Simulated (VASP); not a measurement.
The system is WS2, a slab with vacuum.

```xyz
3
Lattice="3.1803 0.0000 0.0000 -1.5902 2.7542 0.0000 0.0000 0.0000 30.8326" Properties=species:S:1:pos:R:3 pbc="T T T"
W     0.0000    1.8362    9.0000
S     1.5902    0.9181   10.5596
S     1.5902    0.9181    7.4404
```

Base run:

```yaml
Program: VASP 6.6.1
Functional: r2SCAN
Potentials_or_basis: VASP PAW PBE potentials, release 64 (W_sv, S)
Cutoff: 440 eV
k_mesh: 12 × 12 × 1
Occupations: fermi-dirac, width 0.02 eV
Spin: no spin polarisation
```

Its results: band gap on the k mesh 1.92 eV (least direct gap 1.93 eV); largest force 0.018 eV/Å.

Q: The run is repeated on the same cell with these changes: functional from r2SCAN to PBE; cutoff from 440 eV to 400 eV; further incar settings from ALGO = Normal; EDIFF = 1e-06; NBANDS = 20 to ALGO = Normal; EDIFF = 1e-06; NBANDS = 20; NELMDL = -8. What comes out?

A: Band gap on the k mesh 1.81 eV; largest force 0.284 eV/Å.

Caveats: spin-orbit coupling is left out, which moves the levels of the heavy elements; the PAW data sets were made with another functional, which shifts forces and pressure a little (at least some runs).

A k mesh can miss the band edges.

Wall times with 3 atoms in the input: PBE single point, 3.7 min; r2SCAN single point, 20 min. They ran on one MPI rank of Intel Xeon 8259CL. Launch command: `mpirun -np 1 vasp_std > vasp.out`. The times give a sense of scale, and aren't a controlled comparison. The hosts were shared, so the times are rough.
